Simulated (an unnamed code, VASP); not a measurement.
BeZn2TeS2: VASP beside the unnamed code

File INCAR:

```
SYSTEM = BeZn2TeS2
  PREC = Accurate
  ENCUT = 600
  EDIFF = 1E-6
  ISMEAR = 0
  SIGMA = 0.1
  LREAL = .FALSE.
  LASPH = .TRUE.
  NELM = 100
  ALGO = Normal
  ISIF = 3
  LWAVE = .FALSE.
  LCHARG = .FALSE.
  GGA = PE
  IBRION = 2
  NSW = 90
  EDIFFG = -0.04
```

KPOINTS

```
regular mesh
0
G
  6 6 4
  0 0 0
```

Contents of POSCAR:

```
BeZn2TeS2
1.0
    4.7692780400      0.0000000000      0.0000000000
   -2.3846390200      4.1303159400      0.0000000000
    0.0000000000      0.0000000000      7.2486193400
Be Zn Te S
1 2 1 2
Direct
    0.0000000000      0.0000000000      0.5000000000
    0.3333333300      0.6666666700      0.5000000000
    0.6666666700      0.3333333300      0.5000000000
    0.0000000000      0.0000000000      0.0000000000
    0.3333333300      0.6666666700      0.0000000000
    0.6666666700      0.3333333300      0.0000000000
```

Input for the unnamed code:

```yaml
crystal:
  lattice:
    - [4.76927804, 0.0, 0.0]
    - [-2.38463902, 4.13031594, 0.0]
    - [0.0, 0.0, 7.24861934]
  atoms:
    - { symbol: Be, position: [0.0, 0.0, 0.5] }
    - { symbol: Zn, position: [0.33333333, 0.66666667, 0.5] }
    - { symbol: Zn, position: [0.66666667, 0.33333333, 0.5] }
    - { symbol: Te, position: [0.0, 0.0, 0.0] }
    - { symbol: S, position: [0.33333333, 0.66666667, 0.0] }
    - { symbol: S, position: [0.66666667, 0.33333333, 0.0] }
basis:
  ecutwfc: 420
kpoints:
  mp_grid: { grid: [6, 6, 4] }
hamiltonian:
  xc: pbe
scf:
  occupations: { method: gaussian, width: 0.1 }
  lower_state_search: "off"
output:
  forces: true
  stress: true
  eigenvalues: true
relax:
  adjacent_minimum: "off"
  f_tol: 0.04
  max_steps: 70
  cell: { stress_tol: 0.4 }
```

Alike in both runs: task relaxation of cell and atoms; functional PBE; k mesh 6 × 6 × 4; occupations gaussian, width 0.1 eV; no spin polarisation.

|  | VASP | unnamed code |
| --- | --- | --- |
| version | VASP 6.6.1 | unnamed code |
| potentials or method | VASP PAW PBE potentials, release 64 (Be, Zn, Te, S), cutoff 600 eV | scalar-relativistic, plane waves, PAW |
| valence electrons in the cell | 44 | 54 |

The unnamed code gave:

| Item | Value |
| --- | --- |
| gap on the k mesh at the Fermi level, each at its own relaxed structure (eV) | none |
| relaxed volume (Å³/atom) | 17.75 |
| relaxed length of the cell vector where the two differ most in proportion (Å) | 5.418 |

What did VASP give for the same quantities?

gap on the k mesh at the Fermi level, each at its own relaxed structure (eV): none; relaxed volume (Å³/atom): 17.72; relaxed length of the cell vector where the two differ most in proportion (Å): 5.356.

A gap of «none» marks a metal or a gap that the smearing closes. VASP's potentials hold 44 valence electrons a cell and the unnamed code's 54, so a difference there can come from the potentials and not from the codes.

Neither program's run includes spin-orbit coupling. Noted on VASP's run: the volume moved by over 15 %.

Cost of the runs:

- unnamed code: 210 s of wall time on 1 thread of an Intel Xeon at 2.5 GHz (Skylake/Cascade Lake), started by `dft run input.yaml --threads 1 --pin off --max-ram 2560MiB --backend cpu --events-out ev --progress --plain --runs-dir out`.

Each run was timed once on a host shared with other jobs, which can slow it. The unnamed code's time covers its whole relaxation, of 8 steps. The unnamed code was a development build.
